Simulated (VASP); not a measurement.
# BaCu3 in VASP: notebook, part 2 of 2

VASP 6.6.1.

## (3) Single point, PBEsol (20.68 Å³/atom)

This run uses another cell than the first one, of 20.68 Å³/atom.

File INCAR:

```
PREC = Accurate
ENCUT = 820
EDIFF = 1E-6
ISMEAR = 0
SIGMA = 0.05
LREAL = F
LASPH = T
NELM = 120
ALGO = Normal
ISIF = 2
LWAVE = F
LCHARG = T
GGA = PS
LELF = T
LVHAR = T
NBANDS = 42
GGA_COMPAT = F
```

File KPOINTS:

```
Automatic mesh
0
Gamma
  8 8 8
```

File POSCAR:

```
BaCu3
1.0
    4.3573061931      0.0000000000      0.0000000000
    0.0000000000      4.3573061931      0.0000000000
    0.0000000000      0.0000000000      4.3573061931
Ba Cu
1 3
Direct
    0.0000000000      0.0000000000      0.0000000000
    0.0000000000      0.5000000000      0.5000000000
    0.5000000000      0.5000000000      0.0000000000
    0.5000000000      0.0000000000      0.5000000000
```

Potentials or basis: VASP PAW PBE potentials, release 64 (Ba_sv, Cu_sv_GW).

Run with:

```console
> cat potpaw_PBE.64/Ba_sv/POTCAR potpaw_PBE.64/Cu_sv_GW/POTCAR > POTCAR
> mpirun -np 1 vasp_std > vasp.out
```

OUTCAR:

```text
PREC = Accurate
   ENCUT = 820
   EDIFF = 1E-6
   ISMEAR = 0
   LREAL = F
   LASPH = T
   NELM = 120
   ISIF = 2
   GGA = PS

 ion  position               nearest neighbor table
   1  0.000  0.000  0.000-   2 3.08   3 3.08   4 3.08   2 3.08   4 3.08   2 3.08   3 3.08   2 3.08
                             3 3.08   4 3.08   4 3.08   3 3.08
   2  0.000  0.500  0.500-   1 3.08   1 3.08   1 3.08   1 3.08
   3  0.500  0.500  0.000-   1 3.08   1 3.08   1 3.08   1 3.08
   4  0.500  0.000  0.500-   1 3.08   1 3.08   1 3.08   1 3.08

  LATTYP: Found a simple cubic cell.
 ALAT       =     4.3573061931

  Lattice vectors:

 A1 = (   4.3573061931,   0.0000000000,   0.0000000000)
 A2 = (   0.0000000000,   4.3573061931,   0.0000000000)
 A3 = (   0.0000000000,   0.0000000000,   4.3573061931)

Analysis of symmetry for initial positions (statically):
=====================================================================
 Subroutine PRICEL returns:
 Original cell was already a primitive cell.

 Routine SETGRP: Setting up the symmetry group for a
 simple cubic supercell.

 Subroutine GETGRP returns: Found 48 space group operations
[... 169 lines left out ...]

 E-fermi :   4.0092     XC(G=0): -10.8496

 val. band max:        3.9944217434   @ k =   0.2500   0.2500   0.2500
 cond. band min:       4.0170598040   @ k =   0.3750   0.2500   0.1250
 fundamental gap:      0.0226380606
 Fermi energy:         4.0092161146

 k-point     1 :       0.0000    0.0000    0.0000
  band No.  band energies     occupation
      1    -107.8740      2.00000
      2    -107.8737      2.00000
      3    -107.8737      2.00000
      4     -65.4710      2.00000
      5     -65.4710      2.00000
      6     -65.4710      2.00000
[... 1069 lines left out ...]
     41      10.6840      0.00000
     42      11.6270      0.00000

 [... further k-points ...]

------------------------ aborting loop because EDIFF is reached ----------------------------------------

  FORCE on cell =-STRESS in cart. coord.  units (eV):
  Direction    XX          YY          ZZ          XY          YZ          ZX
  --------------------------------------------------------------------------------------
  -------------------------------------------------------------------------------------
  Total       -0.4958116     -0.4958116     -0.4958116      0.0000000     -0.0000000      0.0000000
  in kB       -9.6022503     -9.6022503     -9.6022503      0.0000000     -0.0000000      0.0000000
  external PRESSURE =      -9.6022503 kB  Pullay stress =       0.0000000 kB

 VOLUME and BASIS-vectors are now :
 -----------------------------------------------------------------------------
  energy-cutoff  :      820.00
  volume of cell :       82.73
      direct lattice vectors                 reciprocal lattice vectors
     4.357306193  0.000000000  0.000000000     0.229499593  0.000000000  0.000000000
     0.000000000  4.357306193  0.000000000     0.000000000  0.229499593  0.000000000
     0.000000000  0.000000000  4.357306193     0.000000000  0.000000000  0.229499593

 POSITION                                       TOTAL-FORCE (eV/Angst)
 -----------------------------------------------------------------------------------
      0.00000      0.00000      0.00000         0.000000      0.000000      0.000000
      0.00000      2.17865      2.17865         0.000000      0.000000      0.000000
      2.17865      2.17865      0.00000         0.000000      0.000000      0.000000
      2.17865      0.00000      2.17865         0.000000      0.000000      0.000000
 -----------------------------------------------------------------------------------
    total drift:                                0.000000     -0.000000     -0.000000

  FREE ENERGIE OF THE ION-ELECTRON SYSTEM (eV)
  ---------------------------------------------------
  free  energy   TOTEN  =       -12.7307684731 eV

  energy  without entropy=      -12.7264283485  energy(sigma->0) =      -12.72859841
```

OSZICAR:

```text
N       E                     dE             d eps       ncg     rms          rms(c)
DAV:   1     0.193455166663E+04    0.19346E+04   -0.47847E+04  3916   0.528E+03
DAV:   2     0.274083816496E+03   -0.16605E+04   -0.16175E+04  3944   0.129E+03
DAV:   3     0.128474405867E+02   -0.26124E+03   -0.24355E+03  5298   0.773E+02
DAV:   4    -0.144243332184E+02   -0.27272E+02   -0.26217E+02  5824   0.306E+02
DAV:   5    -0.165351537384E+02   -0.21108E+01   -0.20795E+01  5760   0.602E+01    0.204E+01
DAV:   6    -0.222962363875E+02   -0.57611E+01   -0.10472E+02  4424   0.407E+02    0.204E+01
DAV:   7    -0.128856194345E+02    0.94106E+01   -0.34664E+01  4696   0.227E+02    0.487E+00
DAV:   8    -0.127297183495E+02    0.15590E+00   -0.27494E+00  5736   0.490E+01    0.219E+00
DAV:   9    -0.127333044499E+02   -0.35861E-02   -0.17650E-01  5784   0.107E+01    0.484E-01
DAV:  10    -0.127306229463E+02    0.26815E-02   -0.21439E-02  5592   0.475E+00    0.105E-01
DAV:  11    -0.127307958996E+02   -0.17295E-03   -0.15991E-03  5504   0.517E-01    0.570E-02
DAV:  12    -0.127307684887E+02    0.27411E-04   -0.19386E-04  5312   0.466E-01    0.125E-02
DAV:  13    -0.127307687965E+02   -0.30786E-06   -0.12212E-05  4568   0.668E-02    0.126E-02
DAV:  14    -0.127307684731E+02    0.32339E-06   -0.12968E-06  2744   0.296E-02
   1 F= -.12730768E+02 E0= -.12728598E+02  d E =-.434012E-02
```

stdout:

```text
POSCAR found type information on POSCAR BaCu
 POSCAR found :  2 types and       4 ions
 scaLAPACK will be used
 -----------------------------------------------------------------------------
|                                                                             |
|                                                                             |
|     You enforced a specific xc type in the INCAR file but a different       |
|     I HOPE YOU KNOW WHAT YOU ARE DOING!                                     |
|                                                                             |
 -----------------------------------------------------------------------------

 LDA part: xc-table for (Slater+PW92), standard interpolation
 POSCAR, INCAR and KPOINTS ok, starting setup
 FFT: planning ... GRIDC
 FFT: planning ... GRID_SOFT
 FFT: planning ... GRID
 WAVECAR not read
 entering main loop
```

Wall time 4.9 min (1 thread of Intel Xeon Platinum 8259CL at 2.50GHz (Skylake/Cascade Lake), shared host); peak memory 0.41 GiB.

What came out:

```yaml
Free_energy: -12.7308 eV
Pressure: -1.0 GPa
Band_gap_on_the_k_mesh: zero (an odd number of electrons rules out a gap without spin polarisation)
```

Levels at points of the mesh, in eV from the Fermi level:
```tsv
k point	band 31	band 32	band 33	band 34	band 35	band 36	band 37	band 38
(0.00, 0.00, 0.00)	-1.77	-1.77	0.82	0.82	2.51	2.51	2.51	5.36
(0.50, 0.00, 0.00)	-2.00	-1.97	-1.77	1.18	1.18	1.19	3.05	5.38
(0.50, 0.50, 0.00)	-2.13	-2.08	-0.89	-0.19	-0.19	2.17	2.17	5.18
(0.50, 0.50, 0.50)	-1.89	-0.49	-0.40	-0.40	-0.40	2.32	2.32	2.32
```

Caveat: the PAW data sets were made with another functional, which shifts forces and pressure a little; spin-orbit coupling is left out, which moves the levels of the heavy elements.

## (4) Single point, PBEsol (19.20 Å³/atom)

This run uses another cell than the first one, of 19.20 Å³/atom.

File INCAR:

```
ALGO = Normal
EDIFF = 1E-6
ENCUT = 820
GGA = PS
GGA_COMPAT = F
ISIF = 2
ISMEAR = 0
LASPH = T
LCHARG = F
LREAL = F
LWAVE = F
NBANDS = 42
NELM = 120
PREC = Accurate
SIGMA = 0.05
```

File KPOINTS:

```
k-points
0
Gamma
  8 8 8
```

File POSCAR:

```
BaCu3
1.0
    4.2507616852      0.0000000000      0.0000000000
    0.0000000000      4.2507616852      0.0000000000
    0.0000000000      0.0000000000      4.2507616852
Ba Cu
1 3
Direct
    0.0000000000      0.0000000000      0.0000000000
    0.0000000000      0.5000000000      0.5000000000
    0.5000000000      0.5000000000      0.0000000000
    0.5000000000      0.0000000000      0.5000000000
```

Run with:

```console
> cat potpaw_PBE.64/Ba_sv/POTCAR potpaw_PBE.64/Cu_sv_GW/POTCAR > POTCAR
> mpirun -np 1 vasp_std > vasp.out
```

It took 3 min on 1 thread of AMD EPYC 9R45 (Zen 5), shared host; peak memory 0.37 GiB.

It converged, with:

| Property | Result |
| --- | --- |
| Free energy | -12.6837 eV |
| Pressure | 2.7 GPa |
| Band gap on the k mesh | zero (an odd number of electrons rules out a gap without spin polarisation) |

Levels at points of the mesh, in eV from the Fermi level:
| k point | band 32 | band 33 | band 34 | band 35 | band 36 | band 37 |
| --- | --- | --- | --- | --- | --- | --- |
| (0.00, 0.00, 0.00) | -1.94 | 0.81 | 0.81 | 2.55 | 2.55 | 2.55 |
| (0.50, 0.00, 0.00) | -2.08 | -1.94 | 1.05 | 1.05 | 1.09 | 3.27 |
| (0.50, 0.50, 0.00) | -2.29 | -1.08 | -0.08 | -0.08 | 2.12 | 2.12 |
| (0.50, 0.50, 0.50) | -0.79 | -0.45 | -0.45 | -0.45 | 2.53 | 2.53 |

Caveat: the PAW data sets were made with another functional, which shifts forces and pressure a little; spin-orbit coupling is left out, which moves the levels of the heavy elements.

## (5) Single point, PBEsol

This run uses another cell than the first one, of 20.92 Å³/atom.

File INCAR:

```
SYSTEM = BaCu3
ALGO = Normal
EDIFF = 1E-6
ENCUT = 820
GGA = PS
GGA_COMPAT = .FALSE.
ISIF = 2
ISMEAR = 0
LASPH = .TRUE.
LCHARG = .TRUE.
LELF = .TRUE.
LREAL = .FALSE.
LVHAR = .TRUE.
LWAVE = .FALSE.
NBANDS = 42
NELM = 120
PREC = Accurate
SIGMA = 0.05
```

File KPOINTS:

```
k-points
0
G
  8 8 8
  0 0 0
```

File POSCAR:

```
BaCu3
1.0
    4.3741598387      0.0000000000      0.0000000000
    0.0000000000      4.3741598387      0.0000000000
    0.0000000000      0.0000000000      4.3741598387
Ba Cu
1 3
Direct
    0.0000000000      0.0000000000      0.0000000000
    0.0000000000      0.5000000000      0.5000000000
    0.5000000000      0.5000000000      0.0000000000
    0.5000000000      0.0000000000      0.5000000000
```

Run with:

```console
> cat potpaw_PBE.64/Ba_sv/POTCAR potpaw_PBE.64/Cu_sv_GW/POTCAR > POTCAR
> mpirun -np 1 vasp_std > vasp.out
```

Wall time 5.8 min (1 thread of Intel Xeon Platinum 8375C at 2.90GHz (Ice Lake), shared host); peak memory 0.41 GiB.

The run converged. Its results:

* Free energy: -12.7269 eV
* Pressure: -1.3 GPa
* Band gap on the k mesh: zero (an odd number of electrons rules out a gap without spin polarisation)

Levels at points of the mesh, in eV from the Fermi level:
| k point | band 30 | band 31 | band 32 | band 33 | band 34 | band 35 | band 36 | band 37 | band 38 | band 39 |
| --- | --- | --- | --- | --- | --- | --- | --- | --- | --- | --- |
| (0.00, 0.00, 0.00) | -1.75 | -1.75 | -1.75 | 0.82 | 0.82 | 2.51 | 2.51 | 2.51 | 5.33 | 5.33 |
| (0.50, 0.00, 0.00) | -2.04 | -1.99 | -1.95 | -1.75 | 1.20 | 1.20 | 1.21 | 3.02 | 5.35 | 5.40 |
| (0.50, 0.50, 0.00) | -2.10 | -2.10 | -2.05 | -0.87 | -0.20 | -0.20 | 2.18 | 2.18 | 5.16 | 5.68 |
| (0.50, 0.50, 0.50) | -1.86 | -1.86 | -0.45 | -0.39 | -0.39 | -0.39 | 2.28 | 2.28 | 2.28 | 6.47 |

Caveat: the PAW data sets were made with another functional, which shifts forces and pressure a little; spin-orbit coupling is left out, which moves the levels of the heavy elements.

## (6) Single point, PBEsol (atom 3 (Cu) moved 0.12 Å along y)

File INCAR:

```
SYSTEM = BaCu3
PREC     = Accurate       ! precision mode
ENCUT    = 820            ! plane-wave cutoff, eV
EDIFF    = 1E-6           ! SCF threshold, eV
ISMEAR   = 0              ! smearing method
SIGMA    = 0.05           ! smearing width, eV
LREAL    = .FALSE.        ! projectors in reciprocal space
LASPH    = .TRUE.         ! aspherical terms in the spheres
NELM     = 120            ! most SCF steps
ALGO     = Normal         ! electronic algorithm
ISIF     = 2              ! what is computed and relaxed
LWAVE    = .FALSE.        ! write WAVECAR
LCHARG   = .FALSE.        ! write CHGCAR
GGA      = PS             ! functional
NBANDS   = 42             ! bands
GGA_COMPAT= .FALSE.
```

File KPOINTS:

```
regular mesh
0
G
  8 8 8
  0 0 0
```

File POSCAR:

```
BaCu3
1.0
    4.3089985341      0.0000000000      0.0000000000
    0.0000000000      4.3089985341      0.0000000000
    0.0000000000      0.0000000000      4.3089985341
Ba Cu
1 3
Direct
    0.0000000000      0.0000000000      0.0000000000
    0.0000000000      0.5000000000      0.5000000000
    0.5000000000      0.5278486983      0.0000000000
    0.5000000000      0.0000000000      0.5000000000
```

Potentials or basis: VASP PAW PBE potentials, release 64 (Ba_sv, Cu_sv_GW).

Run with:

```console
> cat potpaw_PBE.64/Ba_sv/POTCAR potpaw_PBE.64/Cu_sv_GW/POTCAR > POTCAR
> mpirun -np 1 vasp_std > vasp.out
```

Run time: 7.2 min. Hardware: 1 thread of Intel Xeon 6975P-C (Granite Rapids), shared host; peak memory 0.83 GiB.

The run converged. Its results:

| Item | Value |
| --- | --- |
| Free energy | -12.7063 eV |
| Pressure | 0.6 GPa |
| Largest force | 0.399 eV/Å |
| Band gap on the k mesh | zero (an odd number of electrons rules out a gap without spin polarisation) |

Forces on the atoms (eV/Å):
```
Ba   0.000  0.399  0.000
Cu   0.000  0.018  0.000
Cu   0.000 -0.334  0.000
Cu   0.000 -0.084  0.000
```

Stress tensor (GPa, compression positive):
```
0.68 0.00 0.00
0.00 0.51 0.00
0.00 0.00 0.48
```

Levels at points of the mesh, in eV from the Fermi level:
| k point | band 29 | band 30 | band 31 | band 32 | band 33 | band 34 | band 35 | band 36 | band 37 | band 38 |
| --- | --- | --- | --- | --- | --- | --- | --- | --- | --- | --- |
| (0.00, 0.00, 0.00) | -2.08 | -1.86 | -1.85 | -1.85 | 0.79 | 0.82 | 2.53 | 2.53 | 2.56 | 5.41 |
| (0.50, 0.00, 0.00) | -2.33 | -2.16 | -2.06 | -2.04 | -1.85 | 1.12 | 1.14 | 1.15 | 3.15 | 5.46 |
| (0.00, 0.50, 0.00) | -2.33 | -2.18 | -2.06 | -2.03 | -1.86 | 1.13 | 1.13 | 1.14 | 3.16 | 5.46 |
| (0.00, 0.00, 0.50) | -2.33 | -2.16 | -2.06 | -2.04 | -1.85 | 1.11 | 1.12 | 1.13 | 3.16 | 5.32 |
| (0.50, 0.50, 0.00) | -2.40 | -2.21 | -2.21 | -2.16 | -0.98 | -0.14 | -0.13 | 2.14 | 2.15 | 5.24 |
| (0.00, 0.50, 0.50) | -2.41 | -2.22 | -2.21 | -2.18 | -0.99 | -0.15 | -0.12 | 2.15 | 2.15 | 5.24 |
| (0.50, 0.00, 0.50) | -2.41 | -2.22 | -2.21 | -2.17 | -0.95 | -0.15 | -0.14 | 2.16 | 2.18 | 5.23 |
| (0.50, 0.50, 0.50) | -1.98 | -1.98 | -1.98 | -0.64 | -0.43 | -0.42 | -0.39 | 2.41 | 2.42 | 2.43 |

Caveat: the cell differs from its parent crystal (atom 3 (Cu) moved 0.12 Å along y); the PAW data sets were made with another functional, which shifts forces and pressure a little; spin-orbit coupling is left out, which moves the levels of the heavy elements.

## (7) The runs side by side

| cell | gap on the mesh (eV) | pressure (GPa) |
| --- | --- | --- |
| a = 4.338 Å, 4 atoms, atomic positions A | none | -0.3 |
| a = 4.357 Å, 4 atoms, atomic positions A | none | -1.0 |
| a = 4.251 Å, 4 atoms, atomic positions A | none | 2.7 |
| a = 4.374 Å, 4 atoms, atomic positions A | none | -1.3 |
| a = 4.309 Å, 4 atoms, atomic positions B | none | 0.6 |

Alike in all rows: task single point; level PBEsol; potentials or basis VASP PAW PBE potentials, release 64 (Ba_sv, Cu_sv_GW); no spin polarisation; k mesh 8 × 8 × 8; cutoff (eV) 820; smearing gaussian 0.05 eV.

Caveats: the PAW data sets were made with another functional, which shifts forces and pressure a little; spin-orbit coupling is left out, which moves the levels of the heavy elements.

Total energies depend on the potentials used, so only differences within one code and one set of settings carry meaning.

The gap in the log of VASP goes by the Fermi energy; the results here count the filled bands.